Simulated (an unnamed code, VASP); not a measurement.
## Two plane-wave programs on Cd3Te2

```
CELL_PARAMETERS angstrom
4.39521 0.00000 0.00000
-2.19761 3.80636 0.00000
0.00000 0.00000 18.89138
ATOMIC_POSITIONS crystal
Cd 0.33333 0.66667 0.82265
Cd 0.66667 0.33333 0.32265
Cd 0.66667 0.33333 0.17735
Cd 0.33333 0.66667 0.67735
Cd 0.00000 0.00000 0.00000
Cd 0.00000 0.00000 0.50000
Te 0.66667 0.33333 0.90692
Te 0.33333 0.66667 0.40692
Te 0.66667 0.33333 0.59308
Te 0.33333 0.66667 0.09308
```

Change from the starting cell: species swapped into the Ti3C2 type (P6_3/mmc, No. 194).

Alike in both runs: functional PBE; k mesh 5 × 5 × 1; occupations gaussian, width 0.2 eV; no spin polarisation.

The unnamed code relaxed the structure, and its values are those at the end. VASP's run is a single point on that final structure, the one shown.

|  | VASP | unnamed code |
| --- | --- | --- |
| version | VASP 6.6.1 | unnamed code |
| potentials or method | VASP PAW PBE potentials, release 64 (Cd, Te) | scalar-relativistic, plane waves, PAW |
| plane-wave cutoff (eV) | 520 | 420 |
| valence electrons in the cell | 96 | 184 |

|  | VASP | unnamed code | unnamed code less VASP |
| --- | --- | --- | --- |
| gap on the k mesh at the Fermi level (eV) | none | none | - |
| pressure (GPa) | 0.4 | 0.3 | -0.14 |
| rms of the force components (eV/Å) | 0.008 | 0.004 | -0.0036 |

A gap of «none» marks a metal or a gap that the smearing closes. With one functional, cell and mesh, what is left measures potentials, basis and numerics. VASP's potentials hold 96 valence electrons a cell and the unnamed code's 184, so a difference there can come from the potentials and not from the codes.

Neither program's run includes spin-orbit coupling.

Cost of the runs:

- unnamed code: 81 s of wall time on 1 thread of an Arm Neoverse V2, started by `dft run input.yaml --threads 1 --pin off --max-ram 2560MiB --backend cpu --events-out ev --progress --plain --runs-dir out`.

Each run was timed once on a host shared with other jobs, which can slow it. The unnamed code's time covers its whole relaxation, of 7 steps. The unnamed code was a development build. These times show the scale of the cost.
